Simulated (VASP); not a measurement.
# Nb3Cr (Fm-3m) in VASP: further runs

Runs on Nb3Cr. Level: PBE. Tasks: single point, relaxation of cell and atoms.

Everything below comes from runs of VASP 6.6.1. Logs are shortened: lines on timing, memory, paths and dates and some standing lists are left out, and cuts for length are marked.

### 1 The cell of the first run

Symmetry: Fm-3m, No. 225, cubic system. The conventional cell has a = 6.412 Å, b = 6.412 Å, c = 6.412 Å, α = 90.00°, β = 90.00°, γ = 90.00°. Nb (site symmetry -43m) has 10 Nb at 2.78 to 3.21 Å and 4 Cr at 2.78 Å within 3.7 Å. Within 3.7 Å of Nb (site symmetry m-3m) lie 8 Nb at 2.78 Å and 6 Cr at 3.21 Å. Within 3.7 Å of Cr (site symmetry m-3m) lie 14 Nb at 2.78 to 3.21 Å.

### 2 Single point, PBE

Contents of INCAR:

```
  PREC = Accurate
  ENCUT = 520
  EDIFF = 1E-7
  ISMEAR = 0
  SIGMA = 0.1
  LREAL = False
  LASPH = True
  NELM = 60
  ALGO = Fast
  ISIF = 2
  LWAVE = False
  LCHARG = False
  GGA = PE
  NBANDS = 34
```

Contents of KPOINTS:

```
Automatic mesh
0
Gamma
  12 12 12
```

Contents of POSCAR:

```
Nb3Cr
1.0
    0.0000000000      3.2058330626      3.2058330626
    3.2058330626      0.0000000000      3.2058330626
    3.2058330626      3.2058330626      0.0000000000
Nb Cr
3 1
Direct
    0.7500000000      0.7500000000      0.7500000000
    0.2500000000      0.2500000000      0.2500000000
    0.5000000000      0.5000000000      0.5000000000
    0.0000000000      0.0000000000      0.0000000000
```

Potentials or basis: VASP PAW PBE potentials, release 64 (Nb_sv, Cr_pv).

Run with:

```
> cat potpaw_PBE.64/Nb_sv/POTCAR potpaw_PBE.64/Cr_pv/POTCAR > POTCAR
> mpirun -np 1 vasp_std > vasp.out
```

OUTCAR:

```text
PREC = Accurate
   ENCUT = 520
   EDIFF = 1E-7
   ISMEAR = 0
   LREAL = False
   LASPH = True
   NELM = 60
   ISIF = 2
   GGA = PE

 ion  position               nearest neighbor table
   1  0.750  0.750  0.750-   3 2.78   3 2.78   3 2.78   3 2.78   4 2.78   4 2.78   4 2.78   4 2.78

   2  0.250  0.250  0.250-   4 2.78   4 2.78   4 2.78   3 2.78   4 2.78   3 2.78   3 2.78   3 2.78

   3  0.500  0.500  0.500-   2 2.78   2 2.78   2 2.78   1 2.78   2 2.78   1 2.78   1 2.78   1 2.78

   4  0.000  0.000  0.000-   1 2.78   1 2.78   1 2.78   1 2.78   2 2.78   2 2.78   2 2.78   2 2.78

  LATTYP: Found a face centered cubic cell.
 ALAT       =     6.4116661252

  Lattice vectors:

 A1 = (   0.0000000000,   3.2058330626,   3.2058330626)
 A2 = (   3.2058330626,   0.0000000000,   3.2058330626)
 A3 = (   3.2058330626,   3.2058330626,   0.0000000000)

Analysis of symmetry for initial positions (statically):
=====================================================================
 Subroutine PRICEL returns:
 Original cell was already a primitive cell.

 Routine SETGRP: Setting up the symmetry group for a
 face centered cubic supercell.

 Subroutine GETGRP returns: Found 48 space group operations
 (whereof 48 operations were pure point group operations)
 out of a pool of 48 trial point group operations.

The static configuration has the point symmetry O_h .

Analysis of symmetry for dynamics (positions and initial velocities):
=====================================================================
 Subroutine PRICEL returns:
 Original cell was already a primitive cell.

 Routine SETGRP: Setting up the symmetry group for a
 face centered cubic supercell.

 Subroutine GETGRP returns: Found 48 space group operations
 (whereof 48 operations were pure point group operations)
 out of a pool of 48 trial point group operations.

The dynamic configuration has the point symmetry O_h .

 Subroutine INISYM returns: Found 48 space group operations
 (whereof 48 operations are pure point group operations),
 and found     1 'primitive' translations

----------------------------------------------------------------------------------------

                                     Primitive cell

  volume of cell :      65.8950

  direct lattice vectors                    reciprocal lattice vectors
     0.000000000  3.205833063  3.205833063    -0.155965701  0.155965701  0.155965701
[... 90 lines left out ...]
   EDIFF  = 0.1E-06   stopping-criterion for ELM
   LREAL  =      F    real-space projection
   EDIFFG = 0.1E-05   stopping-criterion for IOM
   NSW    =      0    number of steps for IOM
   IBRION =     -1    ionic relax: 0-MD 1-quasi-New 2-CG
   NFREE  =      0    steps in history (QN), initial steepest desc. (CG)
   ISIF   =      2    stress and relaxation
   ISYM   =      2    0-nonsym 1-usesym 2-fastsym
   POTIM  = 0.5000    time-step for ionic-motion
   TEBEG  =    0.0;   TEEND  =   0.0 temperature during run
   PSTRESS=    0.0 pullay stress
   NELECT =      51.0000    total number of electrons
   NUPDOWN=      -1.0000    fix difference up-down
   EMIN   =  10.00;   EMAX   =-10.00  energy-range for DOS
   EFERMI =   0.00;   METHOD = LEGACY
   ISMEAR =     0;   SIGMA  =   0.10  broadening in eV -4-tet -1-fermi 0-gaus
   EFERMI_NEDOS =   21; number of points for ismear=-14 and -15
   IALGO  =     68    algorithm
   IMIX   =      4    mixing-type and parameters
     AMIX     =   0.40;   BMIX     =  1.00
     AMIX_MAG =   1.60;   BMIX_MAG =  1.00
  volume/ion in A,a.u.               =      16.47       111.17
  Fermi-wavevector in a.u.,A,eV,Ry     =   1.503075  2.840400 30.738751  2.259234
  Thomas-Fermi vector in A             =   2.614233
   LORBIT       =      0    0 simple, 1 ext, 2 COOP (PROOUT), +10 PAW based schemes
   GGA     = PE    functional components
   LHFCALC =     F    Hartree Fock is set to
   AEXX    =    0.0000 exact exchange contribution
   IVDW    =     0    specifies the selected vdW correction
   LEPSILON=     F    determine dielectric tensor
   LRPA    =     F    only Hartree local field effects (RPA)
 non-spin polarized calculation
 RMM-DIIS sequential band-by-band and
 Gauss-broadening in eV      SIGMA  =   0.10
  energy-cutoff  :      520.00
  volume of cell :       65.90
 maximum number of plane-waves:      1807
 NGX is ok and might be reduce to    36
   NGX = 17   NGY = 17   NGZ = 17

 number of electron      50.9999998 magnetization

 Free energy of the ion-electron system (eV)
  ---------------------------------------------------
  ext. energy  EPLUGINS =         0.00000000
  ---------------------------------------------------
  free energy    TOTEN  =       -39.83875123 eV

  energy without entropy =      -39.81450815  energy(sigma->0) =      -39.82662969

 E-fermi :  10.9846     XC(G=0): -12.6827

 val. band max:       10.9789369984   @ k =  -0.4167   0.3333   0.0833
 cond. band min:      10.9850075100   @ k =   0.5000   0.2500   0.0000
 fundamental gap:      0.0060705116
 Fermi energy:        10.9845622577

 k-point     1 :       0.0000    0.0000    0.0000
  band No.  band energies     occupation
      1     -43.3512      2.00000
      2     -43.1383      2.00000
      3     -42.8955      2.00000
      4     -31.5494      2.00000
      5     -31.5494      2.00000
      6     -31.5494      2.00000
[... 877 lines left out ...]
     33      14.5009      0.00000
     34      14.7218      0.00000

 [... further k-points ...]

------------------------ aborting loop because EDIFF is reached ----------------------------------------

  FORCE on cell =-STRESS in cart. coord.  units (eV):
  Direction    XX          YY          ZZ          XY          YZ          ZX
  --------------------------------------------------------------------------------------
  -------------------------------------------------------------------------------------
  Total       -0.1284760     -0.1284760     -0.1284760      0.0000000      0.0000000      0.0000000
  in kB       -3.1237771     -3.1237771     -3.1237771      0.0000000      0.0000000      0.0000000
  external PRESSURE =      -3.1237771 kB  Pullay stress =       0.0000000 kB

 VOLUME and BASIS-vectors are now :
 -----------------------------------------------------------------------------
  energy-cutoff  :      520.00
  volume of cell :       65.90
      direct lattice vectors                 reciprocal lattice vectors
     0.000000000  3.205833063  3.205833063    -0.155965701  0.155965701  0.155965701
     3.205833063  0.000000000  3.205833063     0.155965701 -0.155965701  0.155965701
     3.205833063  3.205833063  0.000000000     0.155965701  0.155965701 -0.155965701

 POSITION                                       TOTAL-FORCE (eV/Angst)
 -----------------------------------------------------------------------------------
      4.80875      4.80875      4.80875         0.000000      0.000000      0.000000
      1.60292      1.60292      1.60292        -0.000000     -0.000000     -0.000000
      3.20583      3.20583      3.20583        -0.000000      0.000000      0.000000
      0.00000      0.00000      0.00000        -0.000000      0.000000      0.000000
 -----------------------------------------------------------------------------------
    total drift:                                0.000000      0.000000      0.000000

  FREE ENERGIE OF THE ION-ELECTRON SYSTEM (eV)
  ---------------------------------------------------
  free  energy   TOTEN  =       -39.8387512272 eV

  energy  without entropy=      -39.8145081492  energy(sigma->0) =      -39.82662969
```

stdout:

```text
POSCAR found type information on POSCAR NbCr
[... 55 lines left out ...]
 num prob  num prob  num prob  num prob  num prob  num prob  num prob  num prob  num prob  num prob  num prob  num prob  num prob  num prob WARNING in EDDRMM: call to ZHEGV failed, returncode =   8  4     16
 num prob  num prob  num prob  num prob  num prob  num prob  num prob  num prob  num prob  num prob  num prob  num prob  num prob  num prob  num prob  num prob  num prob  num prob  num prob  num prob  num prob  num prob WARNING in EDDRMM: call to ZHEGV failed, returncode =   6  3     29
 num prob  num
```

It took 18 min on 1 thread of Intel Xeon 8259CL, shared host; peak memory 0.3 GiB.

What came out:

```yaml
Free_energy: -39.8388 eV
Pressure: -0.3 GPa
Band_gap_on_the_k_mesh: zero (an odd number of electrons rules out a gap without spin polarisation)
```

Levels at points of the mesh, in eV from the Fermi level:
```
           k point  band 23  band 24  band 25  band 26  band 27  band 28  band 29  band 30
(0.00, 0.00, 0.00)    -0.94    -0.94     0.14     0.14     0.14     1.69     1.69     3.95
(0.50, 0.00, 0.00)    -1.27    -1.27    -1.19    -1.04    -1.04     2.01     2.01     2.63
(0.50, 0.50, 0.00)    -1.04     0.46     0.46     0.82     0.82     1.21     1.88     2.30
```

Caveat: the run has no spin polarisation.

### 3 Relaxation of cell and atoms, PBE

This run uses another cell than the first one, of 16.68 Å³/atom.

Contents of INCAR:

```
PREC     = Accurate       # precision mode
ENCUT    = 600            # plane-wave cutoff, eV
EDIFF    = 1E-6           # SCF threshold, eV
ISMEAR   = 0              # smearing method
SIGMA    = 0.1            # smearing width, eV
LREAL    = F              # projectors in reciprocal space
LASPH    = T              # aspherical terms in the spheres
NELM     = 100            # most SCF steps
ALGO     = Fast           # electronic algorithm
ISIF     = 3              # what is computed and relaxed
LWAVE    = F              # write WAVECAR
LCHARG   = F              # write CHGCAR
GGA      = PE             # functional
IBRION   = 2              # ionic algorithm
NSW      = 100            # ionic steps
EDIFFG   = -0.01          # ionic threshold
```

Contents of KPOINTS:

```
regular mesh
0
Gamma
  12 12 12
```

Contents of POSCAR:

```
Nb3Cr
1.0
    0.0000000000      3.2188950000      3.2188950000
    3.2188950000      0.0000000000      3.2188950000
    3.2188950000      3.2188950000      0.0000000000
Nb Cr
3 1
Direct
    0.7500000000      0.7500000000      0.7500000000
    0.2500000000      0.2500000000      0.2500000000
    0.5000000000      0.5000000000      0.5000000000
    0.0000000000      0.0000000000      0.0000000000
```

Potentials or basis: VASP PAW PBE potentials, release 64 (Nb_sv, Cr_pv).

Run with:

```
> cat potpaw_PBE.64/Nb_sv/POTCAR potpaw_PBE.64/Cr_pv/POTCAR > POTCAR
> mpirun -np 1 vasp_std > vasp.out
```

Wall time 27 min (1 thread of Intel Xeon 8259CL, shared host); peak memory 0.33 GiB.

The run converged. Its results:

```yaml
Free_energy: -39.8393 eV
Relaxed_volume: 16.45 Å³/atom
Relaxed_cell: a = 4.531 Å, b = 4.531 Å, c = 4.531 Å, α = 60.00°, β = 60.00°, γ = 60.00°
Space_group_after_relaxing_to_0.1_Å: Fm-3m (No. 225)
Energy_gained_by_relaxing: 2.7 meV/atom
Ionic_steps: 4
Pressure_after_relaxing: 0.0 GPa
Band_gap_on_the_k_mesh: zero (an odd number of electrons rules out a gap without spin polarisation)
```

Step by step:
```csv
step,energy change (eV),largest force (eV/Å),pressure (GPa),volume (Å³)
1,0.0000,0.0000,-2.36,66.70
2,0.0068,0.0000,4.09,64.36
3,-0.0107,0.0000,0.39,65.64
4,-0.0109,0.0000,-0.04,65.79
```

Final structure:
```xyz
4
Lattice="0.0000 3.2041 3.2041 3.2041 0.0000 3.2041 3.2041 3.2041 0.0000" Properties=species:S:1:pos:R:3 pbc="T T T"
Nb    4.8061    4.8061    4.8061
Nb    1.6020    1.6020    1.6020
Nb    3.2041    3.2041    3.2041
Cr    0.0000    0.0000    0.0000
```

Levels at points of the mesh, in eV from the Fermi level:
```
           k point  band 23  band 24  band 25  band 26  band 27  band 28  band 29  band 30
(0.00, 0.00, 0.00)    -0.94    -0.94     0.14     0.14     0.14     1.70     1.70     3.96
(0.50, 0.00, 0.00)    -1.27    -1.27    -1.19    -1.04    -1.04     2.02     2.02     2.64
(0.50, 0.50, 0.00)    -1.05     0.46     0.46     0.82     0.82     1.21     1.89     2.31
```

Caveat: the run has no spin polarisation.
